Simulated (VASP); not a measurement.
Input of a VASP 6.6.1 run:

The input INCAR:

```
SYSTEM = Cd3TeO2
PREC = Accurate
ENCUT = 520
EDIFF = 1E-6
ISMEAR = 0
SIGMA = 0.1
LREAL = .FALSE.
LASPH = .TRUE.
NELM = 80
ALGO = Normal
ISIF = 2
LWAVE = .FALSE.
LCHARG = .FALSE.
GGA = PE
NBANDS = 36
```

The input KPOINTS:

```
regular mesh
0
G
  6 6 12
  0 0 0
```

Contents of POSCAR:

```
Cd3TeO2
1.0
    6.3657039615      0.0000000000      0.0000000000
   -3.1828519808      5.5128613437      0.0000000000
    0.0000000000      0.0000000000      3.1423080261
Cd Te O
3 1 2
Direct
    0.0000000000      0.5000000000      0.5000000000
    0.5000000000      0.0000000000      0.5000000000
    0.5000000000      0.5000000000      0.5000000000
    0.0000000000      0.0000000000      0.0000000000
    0.6666666667      0.3333333333      0.0000000000
    0.3333333333      0.6666666667      0.0000000000
```

Potentials or basis: VASP PAW PBE potentials, release 64 (Cd, Te, O).

The run is started by

```sh
$ cat potpaw_PBE.64/Cd/POTCAR potpaw_PBE.64/Te/POTCAR potpaw_PBE.64/O/POTCAR > POTCAR
$ mpirun -np 1 vasp_std > vasp.out
```

**Question.** What does it give for the band gap on the k mesh?

**Answer.** Zero (bands 27 and 28 overlap by 0.55 eV).

**Question.** What does it give for the pressure?

**Answer.** 0.5 GPa.

Stress tensor (GPa, compression positive):
```
0.49 0.00 0.00
0.00 0.49 0.00
0.00 0.00 0.62
```

Caveat: semilocal functionals underestimate gaps, and a narrow one can read as zero; spin-orbit coupling is left out, which moves the levels of the heavy elements.

The PBE single point behind this (6 atoms in its input) took 3.2 min of wall time on one MPI rank of Intel Xeon Platinum 8259CL (Skylake/Cascade Lake). The host was shared with other jobs, which can slow a run.
